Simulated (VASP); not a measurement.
# HfSi (rocksalt type) (Fm-3m) in VASP: a series of runs

HfSi (rocksalt type) is run at these levels: PBE; tasks: single point.

Everything below comes from runs of VASP 6.6.1. Logs are shortened: lines on timing, memory, paths and dates and some standing lists are left out, and cuts for length are marked.

**1. The cell of the first run**

Symmetry: Fm-3m, No. 225, cubic system. The conventional cell has a = 5.213 Å, b = 5.213 Å, c = 5.213 Å, α = 90.00°, β = 90.00°, γ = 90.00°. Hf (site symmetry m-3m) has 6 Si at 2.61 Å within 3.4 Å. Si (site symmetry m-3m) has 6 Hf at 2.61 Å within 3.4 Å.

**2. Single point, PBE**

INCAR reads:

```
SYSTEM = HfSi
  PREC = Accurate
  ENCUT = 520
  EDIFF = 1E-6
  ISMEAR = -1
  SIGMA = 0.1
  LREAL = .FALSE.
  LASPH = .TRUE.
  NELM = 80
  ALGO = Normal
  ISIF = 2
  LWAVE = .FALSE.
  LCHARG = .FALSE.
  GGA = PE
  NBANDS = 14
```

KPOINTS reads:

```
Automatic mesh
0
G
  13 13 13
  0 0 0
```

POSCAR reads:

```
HfSi
1.0
    0.0000000000      2.6066115932      2.6066115932
    2.6066115932      0.0000000000      2.6066115932
    2.6066115932      2.6066115932      0.0000000000
Hf Si
1 1
Direct
    0.0000000000      0.0000000000      0.0000000000
    0.5000000000      0.5000000000      0.5000000000
```

Potentials or basis: VASP PAW PBE potentials, release 64 (Hf_pv, Si).

Started as:

```sh
$ cat potpaw_PBE.64/Hf_pv/POTCAR potpaw_PBE.64/Si/POTCAR > POTCAR
$ mpirun -np 1 vasp_std > vasp.out
```

OUTCAR:

```text
SYSTEM = HfSi
   PREC = Accurate
   ENCUT = 520
   EDIFF = 1E-6
   ISMEAR = -1
   LREAL = .FALSE.
   LASPH = .TRUE.
   NELM = 80
   ISIF = 2
   GGA = PE

 ion  position               nearest neighbor table
   1  0.000  0.000  0.000-   2 2.61   2 2.61   2 2.61   2 2.61   2 2.61   2 2.61
   2  0.500  0.500  0.500-   1 2.61   1 2.61   1 2.61   1 2.61   1 2.61   1 2.61

  LATTYP: Found a face centered cubic cell.
 ALAT       =     5.2132231864

  Lattice vectors:

 A1 = (   0.0000000000,   2.6066115932,   2.6066115932)
 A2 = (   2.6066115932,   0.0000000000,   2.6066115932)
 A3 = (   2.6066115932,   2.6066115932,   0.0000000000)

Analysis of symmetry for initial positions (statically):
=====================================================================
 Subroutine PRICEL returns:
 Original cell was already a primitive cell.

 Routine SETGRP: Setting up the symmetry group for a
 face centered cubic supercell.

 Subroutine GETGRP returns: Found 48 space group operations
 (whereof 48 operations were pure point group operations)
 out of a pool of 48 trial point group operations.

The static configuration has the point symmetry O_h .

Analysis of symmetry for dynamics (positions and initial velocities):
=====================================================================
 Subroutine PRICEL returns:
 Original cell was already a primitive cell.

 Routine SETGRP: Setting up the symmetry group for a
 face centered cubic supercell.

 Subroutine GETGRP returns: Found 48 space group operations
 (whereof 48 operations were pure point group operations)
 out of a pool of 48 trial point group operations.

The dynamic configuration has the point symmetry O_h .

 Subroutine INISYM returns: Found 48 space group operations
 (whereof 48 operations are pure point group operations),
 and found     1 'primitive' translations

----------------------------------------------------------------------------------------

                                     Primitive cell

  volume of cell :      35.4208

  direct lattice vectors                    reciprocal lattice vectors
     0.000000000  2.606611593  2.606611593    -0.191819910  0.191819910  0.191819910
     2.606611593  0.000000000  2.606611593     0.191819910 -0.191819910  0.191819910
     2.606611593  2.606611593  0.000000000     0.191819910  0.191819910 -0.191819910

  length of vectors
     3.686305467  3.686305467  3.686305467     0.332241829  0.332241829  0.332241829

[... 89 lines left out ...]
   TEBEG  =    0.0;   TEEND  =   0.0 temperature during run
   PSTRESS=    0.0 pullay stress
   NELECT =      14.0000    total number of electrons
   NUPDOWN=      -1.0000    fix difference up-down
   EMIN   =  10.00;   EMAX   =-10.00  energy-range for DOS
   EFERMI =   0.00;   METHOD = LEGACY
   ISMEAR =    -1;   SIGMA  =   0.10  broadening in eV -4-tet -1-fermi 0-gaus
   EFERMI_NEDOS =   21; number of points for ismear=-14 and -15
   IALGO  =     38    algorithm
   IMIX   =      4    mixing-type and parameters
     AMIX     =   0.40;   BMIX     =  1.00
     AMIX_MAG =   1.60;   BMIX_MAG =  1.00
  volume/ion in A,a.u.               =      17.71       119.52
  Fermi-wavevector in a.u.,A,eV,Ry     =   1.201428  2.270370 19.639057  1.443430
  Thomas-Fermi vector in A             =   2.337237
   LORBIT       =      0    0 simple, 1 ext, 2 COOP (PROOUT), +10 PAW based schemes
   GGA     = PE    functional components
   LHFCALC =     F    Hartree Fock is set to
   AEXX    =    0.0000 exact exchange contribution
   IVDW    =     0    specifies the selected vdW correction
   LEPSILON=     F    determine dielectric tensor
   LRPA    =     F    only Hartree local field effects (RPA)
 non-spin polarized calculation
  energy-cutoff  :      520.00
  volume of cell :       35.42
 maximum number of plane-waves:       969
   NGX = 13   NGY = 13   NGZ = 13

 number of electron      13.9999998 magnetization

 Free energy of the ion-electron system (eV)
  ---------------------------------------------------
  ext. energy  EPLUGINS =         0.00000000
  ---------------------------------------------------
  free energy    TOTEN  =       -16.38156309 eV

  energy without entropy =      -16.36322608  energy(sigma->0) =      -16.37239458

 E-fermi :   6.7457     XC(G=0): -11.3217

 val. band max:        6.6935611096   @ k =   0.0769   0.0769   0.0000
 cond. band min:       6.7570758375   @ k =   0.0769   0.0769   0.0000
 fundamental gap:      0.0635147279
 Fermi energy:         6.7456580387

 k-point     1 :       0.0000    0.0000    0.0000
  band No.  band energies     occupation
      1     -23.6118      2.00000
      2     -23.6118      2.00000
      3     -23.6118      2.00000
      4      -3.9376      2.00000
      5       6.8556      0.49978
      6       6.8556      0.49978
      7       6.8556      0.49977
      8       7.6977      0.00015
      9       7.6977      0.00015
     10       9.3932      0.00000
     11       9.3932      0.00000
     12       9.3932      0.00000
     13      15.1799      0.00000
     14      15.6085      0.00000
[... 377 lines left out ...]
      1     -23.8016      2.00000
      2     -23.6621      2.00000
      3     -23.6511      2.00000
      4      -0.8792      2.00000
      5       2.0615      2.00000
      6       4.3172      2.00000
      7       4.9744      2.00000
      8       8.4775      0.00000
      9      10.2516      0.00000
     10      10.6835      0.00000
     11      12.8143      0.00000
     12      12.9381      0.00000
     13      14.9791      0.00000
     14      17.2318      0.00000

 [... further k-points ...]

------------------------ aborting loop because EDIFF is reached ----------------------------------------

  FORCE on cell =-STRESS in cart. coord.  units (eV):
  Direction    XX          YY          ZZ          XY          YZ          ZX
  --------------------------------------------------------------------------------------
  -------------------------------------------------------------------------------------
  Total        2.4690080      2.4690080      2.4690080     -0.0000000      0.0000000      0.0000000
  in kB      111.6796696    111.6796696    111.6796696     -0.0000000      0.0000000      0.0000000
  external PRESSURE =     111.6796696 kB  Pullay stress =       0.0000000 kB

 VOLUME and BASIS-vectors are now :
 -----------------------------------------------------------------------------
  energy-cutoff  :      520.00
  volume of cell :       35.42
      direct lattice vectors                 reciprocal lattice vectors
     0.000000000  2.606611593  2.606611593    -0.191819910  0.191819910  0.191819910
     2.606611593  0.000000000  2.606611593     0.191819910 -0.191819910  0.191819910
     2.606611593  2.606611593  0.000000000     0.191819910  0.191819910 -0.191819910

 POSITION                                       TOTAL-FORCE (eV/Angst)
 -----------------------------------------------------------------------------------
      0.00000      0.00000      0.00000         0.000000      0.000000     -0.000000
      2.60661      2.60661      2.60661         0.000000      0.000000      0.000000
 -----------------------------------------------------------------------------------
    total drift:                               -0.000000      0.000000      0.000000

  FREE ENERGIE OF THE ION-ELECTRON SYSTEM (eV)
  ---------------------------------------------------
  free  energy   TOTEN  =       -16.3815630928 eV

  energy  without entropy=      -16.3632260767  energy(sigma->0) =      -16.37239458
```

It took 38 s on 1 thread of Intel Xeon 8259CL, shared host; peak memory 0.19 GiB.

Results:

* Free energy: -16.3816 eV
* Pressure: 11.2 GPa
* Band gap on the k mesh: zero (bands 7 and 8 overlap by 0.49 eV)

Levels at points of the mesh, in eV from the Fermi level:
| k point | band 4 | band 5 | band 6 | band 7 | band 8 | band 9 | band 10 | band 11 |
| --- | --- | --- | --- | --- | --- | --- | --- | --- |
| (0.00, 0.00, 0.00) | -10.68 | 0.11 | 0.11 | 0.11 | 0.95 | 0.95 | 2.65 | 2.65 |

Caveat: the cell stands under pressure; spin-orbit coupling is left out, which moves the levels of the heavy elements.

**3. Single point, PBE**

INCAR reads:

```
PREC = Accurate ; ENCUT = 520
EDIFF = 1E-7 ; ISMEAR = -1
SIGMA = 0.1 ; LREAL = False
LASPH = True ; NELM = 80
ALGO = Normal ; ISIF = 2
LWAVE = False ; LCHARG = False
GGA = PE ; NBANDS = 14
```

KPOINTS reads:

```
Automatic mesh
0
Gamma
  13 13 13
```

POSCAR is that of step 2.

Potentials or basis: VASP PAW PBE potentials, release 64 (Hf_pv, Si).

Started as:

```sh
$ cat potpaw_PBE.64/Hf_pv/POTCAR potpaw_PBE.64/Si/POTCAR > POTCAR
$ mpirun -np 1 vasp_std > vasp.out
```

It took 41 s on 1 thread of Intel Xeon 8259CL, shared host; peak memory 0.19 GiB.

Results (log left out):

| Quantity | Value |
| --- | --- |
| Free energy | -16.3816 eV |
| Pressure | 11.2 GPa |
| Band gap on the k mesh | zero (bands 7 and 8 overlap by 0.49 eV) |

Levels at points of the mesh, in eV from the Fermi level:
```tsv
k point	band 3	band 4	band 5	band 6	band 7	band 8	band 9	band 10	band 11	band 12
(0.00, 0.00, 0.00)	-30.36	-10.68	0.11	0.11	0.11	0.95	0.95	2.65	2.65	2.65
```

Caveat: the cell stands under pressure; spin-orbit coupling is left out, which moves the levels of the heavy elements.

**4. Single point, PBE**

This run uses another cell than the first one, of 19.21 Å³/atom.

INCAR reads:

```
PREC = Accurate
ENCUT = 520
EDIFF = 1E-6
ISMEAR = -1
SIGMA = 0.1
LREAL = F
LASPH = T
NELM = 60
ALGO = Normal
ISIF = 2
LWAVE = F
LCHARG = F
GGA = PE
NBANDS = 14
```

KPOINTS reads:

```
regular mesh
0
Gamma
  13 13 13
```

POSCAR reads:

```
HfSi
1.0
    0.0000000000      2.6780509586      2.6780509586
    2.6780509586      0.0000000000      2.6780509586
    2.6780509586      2.6780509586      0.0000000000
Hf Si
1 1
Direct
    0.0000000000      0.0000000000      0.0000000000
    0.5000000000      0.5000000000      0.5000000000
```

Started as:

```sh
$ cat potpaw_PBE.64/Hf_pv/POTCAR potpaw_PBE.64/Si/POTCAR > POTCAR
$ mpirun -np 1 vasp_std > vasp.out
```

It took 38 s on 1 thread of Intel Xeon 8259CL, shared host; peak memory 0.19 GiB.

Results (log left out):

```
Free energy            : -16.4788 eV
Pressure               : -0.1 GPa
Band gap on the k mesh : zero (bands 7 and 8 overlap by 0.39 eV)
```

Levels at points of the mesh, in eV from the Fermi level:
```
           k point  band 3  band 4  band 5  band 6  band 7  band 8  band 9  band 10  band 11  band 12
(0.00, 0.00, 0.00)  -30.64  -10.26    0.23    0.23    0.23    0.95    0.95     2.41     2.41     2.41
```

Caveat: spin-orbit coupling is left out, which moves the levels of the heavy elements.
